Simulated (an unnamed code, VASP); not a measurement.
## One calculation of Ta, two programs

```
Ta
1.0
    -1.61000    1.61000    1.56872
     1.61000   -1.61000    1.56872
     1.61000    1.61000   -1.56872
Ta
1
Cartesian
  0.0000 0.0000 0.0000
```

Change from the starting cell: strain -0.025 along x and y, -0.050 along z, atoms carried along.

Alike in both runs: task single point; functional r2SCAN; k mesh 20 × 20 × 20; occupations gaussian, width 0.15 eV; no spin polarisation.

|  | VASP | unnamed code |
| --- | --- | --- |
| version | VASP 6.6.1 | unnamed code |
| potentials or method | VASP PAW PBE potentials, release 64 (Ta_pv) | scalar-relativistic, plane waves, PAW |
| plane-wave cutoff (eV) | 520 | 500 |
| valence electrons in the cell | 11 | 13 |

VASP gave:

| Quantity | Value |
| --- | --- |
| gap on the k mesh at the Fermi level (eV) | none |
| pressure (GPa) | 26.8 |
| traceless stress, the component that is largest in VASP (GPa) | 2.83 |

Estimate the unnamed code's values.

gap on the k mesh at the Fermi level (eV): none; pressure (GPa): 25.8; traceless stress, the component that is largest in VASP (GPa): 2.84.

VASP's potentials were made for PBE, not for r2SCAN. A gap of «none» marks a metal or a gap that the smearing closes. VASP's potentials hold 11 valence electrons a cell and the unnamed code's 13, so a difference there can come from the potentials and not from the codes.

Spin-orbit coupling is off throughout.

Cost of the runs:

- unnamed code: 15 s of wall time on 1 thread of an Arm Neoverse V1, started by `dft run input.yaml --threads 1 --pin off --max-ram 2560MiB --backend cpu --events-out ev --progress --plain --runs-dir out`.

Each run was timed once on a shared host, so it is rough. A time includes anything else that the run computed. The unnamed code was a development build.
